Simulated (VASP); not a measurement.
# HfSeS in VASP: a series of runs

Runs on HfSeS. Level: PBE+D3(BJ). Tasks: single point.

Everything below comes from runs of VASP 6.6.1. Logs are shortened: lines on timing, memory, paths and dates and some standing lists are left out, and cuts for length are marked.

## 1. The cell of the first run

The cell holds a slab with vacuum, 3 atoms: a = 3.505 Å, b = 3.505 Å, c = 32.000 Å, α = 90.00°, β = 90.00°, γ = 120.00°.

## 2. Single point, PBE+D3(BJ)

INCAR reads:

```
PREC = Accurate
ENCUT = 400
EDIFF = 1E-6
ISMEAR = 0
SIGMA = 0.02
LREAL = F
LASPH = T
NELM = 120
ALGO = Normal
ISIF = 2
LWAVE = F
LCHARG = T
LDIPOL = T
IDIPOL = 3
DIPOL = 0.5 0.5 0.500
GGA = PE
IVDW = 12
LELF = T
LVHAR = T
LVACPOTAV = T
NBANDS = 18
GGA_COMPAT = F
NELMDL = -8
```

KPOINTS reads:

```
Automatic mesh
0
Gamma
  9 9 1
```

POSCAR reads:

```
HfSeS
1.0
    3.5050000000      0.0000000000      0.0000000000
   -1.7525000000      3.0354190403      0.0000000000
    0.0000000000      0.0000000000     32.0000000000
Hf S Se
1 1 1
Direct
    0.0000000000      0.0000000000      0.5021323478
    0.3333333333      0.6666666667      0.5456051229
    0.3333333333      0.6666666667      0.4519801229
```

Potentials or basis: VASP PAW PBE potentials, release 64 (Hf_pv, S, Se).

Started as:

```bash
$ cat potpaw_PBE.64/Hf_pv/POTCAR potpaw_PBE.64/S/POTCAR potpaw_PBE.64/Se/POTCAR > POTCAR
$ mpirun -np 1 vasp_std > vasp.out
```

OUTCAR:

```text
PREC = Accurate
   ENCUT = 400
   EDIFF = 1E-6
   ISMEAR = 0
   LREAL = F
   LASPH = T
   NELM = 120
   ISIF = 2
   GGA = PE
   IVDW = 12
   NELMDL = -8
 IVDW          = 12

 ion  position               nearest neighbor table
   1  0.000  0.000  0.502-   2 2.46   2 2.46   2 2.46   3 2.58   3 2.58   3 2.58
   2  0.333  0.667  0.546-   1 2.46   1 2.46   1 2.46
   3  0.333  0.667  0.452-   1 2.58   1 2.58   1 2.58

  LATTYP: Found a hexagonal cell.
 ALAT       =     3.5050000000
 C/A-ratio  =     9.1298145506

  Lattice vectors:

 A1 = (   3.5050000000,   0.0000000000,   0.0000000000)
 A2 = (  -1.7525000000,   3.0354190403,   0.0000000000)
 A3 = (   0.0000000000,   0.0000000000,  32.0000000000)

Analysis of symmetry for initial positions (statically):
=====================================================================
 Subroutine PRICEL returns:
 Original cell was already a primitive cell.

 Routine SETGRP: Setting up the symmetry group for a
 hexagonal supercell.

 Subroutine GETGRP returns: Found  6 space group operations
 (whereof  6 operations were pure point group operations)
 out of a pool of 24 trial point group operations.

The static configuration has the point symmetry C_3v.

Analysis of symmetry for dynamics (positions and initial velocities):
=====================================================================
 Subroutine PRICEL returns:
 Original cell was already a primitive cell.

 Routine SETGRP: Setting up the symmetry group for a
 hexagonal supercell.

 Subroutine GETGRP returns: Found  6 space group operations
 (whereof  6 operations were pure point group operations)
 out of a pool of 24 trial point group operations.

The dynamic configuration has the point symmetry C_3v.

 Subroutine INISYM returns: Found  6 space group operations
 (whereof  6 operations are pure point group operations),
 and found     1 'primitive' translations

----------------------------------------------------------------------------------------

                                     Primitive cell

  volume of cell :     340.4526

  direct lattice vectors                    reciprocal lattice vectors
     3.505000000  0.000000000  0.000000000     0.285306705  0.164721903  0.000000000
    -1.752500000  3.035419040  0.000000000     0.000000000  0.329443806  0.000000000
     0.000000000  0.000000000 32.000000000     0.000000000  0.000000000  0.031250000

[... 75 lines left out ...]
   NSW    =      0    number of steps for IOM
   IBRION =     -1    ionic relax: 0-MD 1-quasi-New 2-CG
   NFREE  =      0    steps in history (QN), initial steepest desc. (CG)
   ISIF   =      2    stress and relaxation
   ISYM   =      2    0-nonsym 1-usesym 2-fastsym
   POTIM  = 0.5000    time-step for ionic-motion
   TEBEG  =    0.0;   TEEND  =   0.0 temperature during run
   PSTRESS=    0.0 pullay stress
   NELECT =      22.0000    total number of electrons
   NUPDOWN=      -1.0000    fix difference up-down
   EMIN   =  10.00;   EMAX   =-10.00  energy-range for DOS
   EFERMI =   0.00;   METHOD = LEGACY
   ISMEAR =     0;   SIGMA  =   0.02  broadening in eV -4-tet -1-fermi 0-gaus
   EFERMI_NEDOS =   21; number of points for ismear=-14 and -15
   IALGO  =     38    algorithm
   IMIX   =      4    mixing-type and parameters
     AMIX     =   0.40;   BMIX     =  1.00
     AMIX_MAG =   1.60;   BMIX_MAG =  1.00
  volume/ion in A,a.u.               =     113.48       765.83
  Fermi-wavevector in a.u.,A,eV,Ry     =   0.656947  1.241449  5.871989  0.431579
  Thomas-Fermi vector in A             =   1.728299
   LORBIT       =      0    0 simple, 1 ext, 2 COOP (PROOUT), +10 PAW based schemes
   GGA     = PE    functional components
   LHFCALC =     F    Hartree Fock is set to
   AEXX    =    0.0000 exact exchange contribution
   IVDW    =    12    specifies the selected vdW correction
   LEPSILON=     F    determine dielectric tensor
   LRPA    =     F    only Hartree local field effects (RPA)
 non-spin polarized calculation
 Gauss-broadening in eV      SIGMA  =   0.02
  energy-cutoff  :      400.00
  volume of cell :      340.45
 maximum number of plane-waves:      6213
 NGX is ok and might be reduce to    24
   NGX = 11   NGY = 11   NGZ =105

 dipolmoment           0.000000      0.000000      0.000006 electrons x Angstroem

 number of electron      21.9999999 magnetization

 dipolmoment           0.000000      0.000000     -0.013089 electrons x Angstroem

 Free energy of the ion-electron system (eV)
  ---------------------------------------------------
  ext. energy  EPLUGINS =         0.00000000
  ---------------------------------------------------
  free energy    TOTEN  =       -20.93807471 eV

  energy without entropy =      -20.93807471  energy(sigma->0) =      -20.93807471

 E-fermi :  -4.2931     XC(G=0):  -2.2385

 val. band max:       -4.4768334472   @ k =   0.1111   0.1111   0.0000
 cond. band min:      -3.7047396846   @ k =   0.4444  -0.0000   0.0000
 fundamental gap:      0.7720937626
 Fermi energy:        -4.2930809391

 k-point     1 :       0.0000    0.0000    0.0000
  band No.  band energies     occupation
      1     -34.6557      2.00000
      2     -34.6013      2.00000
      3     -34.6013      2.00000
      4     -18.0103      2.00000
      5     -16.2188      2.00000
      6      -9.1632      2.00000
[... 229 lines left out ...]
      5     -15.8152      2.00000
      6      -8.6283      2.00000
[... 10 lines left out ...]
     17       3.0888      0.00000
     18       3.6053      0.00000

------------------------ aborting loop because EDIFF is reached ----------------------------------------

 Edisp (eV)   -0.80055

 E8    (eV) :    -0.3778

  FORCE on cell =-STRESS in cart. coord.  units (eV):
  Direction    XX          YY          ZZ          XY          YZ          ZX
  --------------------------------------------------------------------------------------
  -------------------------------------------------------------------------------------
  Total       4.12814     4.12814     7.54345     0.00000     0.00000     0.00000
  in kB      19.42711    19.42711    35.49964     0.00000     0.00000     0.00000
  external pressure =       24.78 kB  Pullay stress =        0.00 kB

 VOLUME and BASIS-vectors are now :
 -----------------------------------------------------------------------------
  energy-cutoff  :      400.00
  volume of cell :      340.45
      direct lattice vectors                 reciprocal lattice vectors
     3.505000000  0.000000000  0.000000000     0.285306705  0.164721903  0.000000000
    -1.752500000  3.035419040  0.000000000     0.000000000  0.329443806  0.000000000
     0.000000000  0.000000000 32.000000000     0.000000000  0.000000000  0.031250000

 POSITION                                       TOTAL-FORCE (eV/Angst)
 -----------------------------------------------------------------------------------
      0.00000      0.00000     16.06824         0.000000     -0.000000      0.312404
     -0.00000      2.02361     17.45936        -0.000000     -0.000000      2.360377
     -0.00000      2.02361     14.46336         0.000000      0.000000     -2.672781
 -----------------------------------------------------------------------------------
    total drift:                                0.000000     -0.000000     -0.000787

  FREE ENERGIE OF THE ION-ELECTRON SYSTEM (eV)
  ---------------------------------------------------
  free  energy   TOTEN  =       -21.7386232433 eV

  energy  without entropy=      -21.7386232433  energy(sigma->0) =      -21.73862324

 vacuum level on the upper side and lower side of the slab         1.796         2.018
```

stdout:

```text
POSCAR found type information on POSCAR HfS Se
 POSCAR found :  3 types and       3 ions
 scaLAPACK will be used
 LDA part: xc-table for (Slater+PW92), standard interpolation
 POSCAR, INCAR and KPOINTS ok, starting setup
 FFT: planning ... GRIDC
 FFT: planning ... GRID_SOFT
 FFT: planning ... GRID
 WAVECAR not read
 entering main loop
 -----------------------------------------------------------------------------
|                                                                             |
|           W    W    AA    RRRRR   N    N  II  N    N   GGGG   !!!           |
|           W    W   A  A   R    R  NN   N  II  NN   N  G    G  !!!           |
|           W    W  A    A  R    R  N N  N  II  N N  N  G       !!!           |
|           W WW W  AAAAAA  RRRRR   N  N N  II  N  N N  G  GGG   !            |
|           WW  WW  A    A  R   R   N   NN  II  N   NN  G    G                |
|           W    W  A    A  R    R  N    N  II  N    N   GGGG   !!!           |
|                                                                             |
|     Did not find any points to average over, which means that no vacuum     |
|     field-free region was found. Please increase the size of  your cell     |
|     in the dimension of the dipole correction to obtain accurate            |
|     workfunction values.                                                    |
|                                                                             |
 -----------------------------------------------------------------------------
```

It took 96 s on 1 thread of Intel Xeon 8481C, shared host; peak memory 0.34 GiB.

What came out:

```
Free energy                : -21.7386 eV
Largest force              : 2.673 eV/Å
Band gap on the k mesh     : 0.77 eV (least direct gap 1.06 eV)
Dispersion energy per atom : -0.267 eV
```

Forces on the atoms (eV/Å):
```
Hf   0.000  0.000  0.312
S    0.000  0.000  2.360
Se   0.000  0.000 -2.673
```

Caveat: semilocal functionals underestimate gaps, and a narrow one can read as zero; spin-orbit coupling is left out, which moves the levels of the heavy elements.

(Continued in part 2 of 2.)
